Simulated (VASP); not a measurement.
Ga2AsSe4:

```xyz
7
Lattice="4.6048 0.0000 0.0000 -2.3024 3.9879 0.0000 0.0000 0.0000 9.6103" Properties=species:S:1:pos:R:3 pbc="T T T"
Ga    0.0000    2.6586    0.0000
Ga    2.3024    1.3293    0.0000
As    0.0000    0.0000    4.8052
Se    2.3024    0.0000    4.8052
Se   -1.1512    1.9940    4.8052
Se    1.1512    1.9940    4.8052
Se    0.0000    0.0000    0.0000
```

The cell was generated, and may not be a known phase.

```yaml
Program: VASP 6.6.1
Task: relaxation of cell and atoms
Functional: PBE
Potentials_or_basis: VASP PAW PBE potentials, release 64 (Ga_d, As, Se)
Cutoff: 600 eV
k_mesh: 4 × 4 × 2
Occupations: gaussian, width 0.2 eV
Spin: no spin polarisation
```

At the start: pressure 39.1 GPa; volume 25.21 Å³/atom.

Question: Where does the relaxation end?

Answer: Over 27 steps the energy falls by 1600.3 meV/atom and the volume is 22.94 Å³/atom (-9.0 %); space group P6/mmm (No. 191, to 0.1 Å) before and after.

Step by step:
```csv
step,energy change (eV),largest force (eV/Å),pressure (GPa),volume (Å³)
1,0.0000,0.0000,39.07,176.48
2,-4.9358,0.0000,-5.34,368.11
3,-9.2727,0.0000,-0.97,255.56
4,-9.2875,0.0000,-0.62,253.07
5,-9.2932,0.0000,-0.13,250.07
6,-9.2967,0.0000,-0.12,248.93
7,-9.3078,0.0000,-0.12,245.49
8,-9.3337,0.0000,-0.13,238.60
9,-9.4071,0.0000,-0.13,224.83
10,-9.7628,0.0000,0.08,197.25
11,-10.8429,0.0000,7.36,142.00
12,-10.4939,0.0000,0.75,173.49
13,-10.9408,0.0000,2.63,157.65
14,-11.0013,0.0000,3.67,152.63
15,-11.0067,0.0000,4.22,150.52
16,-11.0072,0.0000,4.28,150.43
17,-11.0083,0.0000,4.33,150.16
18,-11.0096,0.0000,4.45,149.61
19,-11.0111,0.0000,4.43,149.65
20,-11.0158,0.0000,4.37,149.77
21,-11.0249,0.0000,4.25,150.01
22,-11.0424,0.0000,4.00,150.49
23,-11.0743,0.0000,3.52,151.46
24,-11.1268,0.0000,2.60,153.40
25,-11.1891,0.0000,0.98,157.33
26,-11.1687,0.0000,-1.63,165.34
27,-11.2021,0.0000,-0.19,160.56
```

Final structure:
```yaml
crystal:
  lattice:
    - [5.68910, 0.00000, 0.00000]
    - [-2.84455, 4.92690, 0.00000]
    - [0.00000, 0.00000, 5.72810]
  atoms:
    - { symbol: Ga, position: [0.33333, 0.66667, 0.00000] }
    - { symbol: Ga, position: [0.66667, 0.33333, 0.00000] }
    - { symbol: As, position: [0.00000, 0.00000, 0.50000] }
    - { symbol: Se, position: [0.50000, 0.00000, 0.50000] }
    - { symbol: Se, position: [0.00000, 0.50000, 0.50000] }
    - { symbol: Se, position: [0.50000, 0.50000, 0.50000] }
    - { symbol: Se, position: [0.00000, 0.00000, 0.00000] }
```

Caveat: the k points lie up to 0.55 Å⁻¹ apart in the final cell, too coarse for converged energies and pressures of a metal; a cell axis changed by over 15 % at a fixed basis, so the end point is rough; an odd number of electrons without spin polarisation forces a metal; a magnetic or distorted state may lie lower.

Run time: the PBE cell relaxation behind this (7 atoms in its input) took 21 min of wall time on one MPI rank of AMD EPYC 7R13 (Zen 3). Command: `mpirun -np 1 vasp_std > vasp.out`. The host was shared with other jobs, which can slow a run.
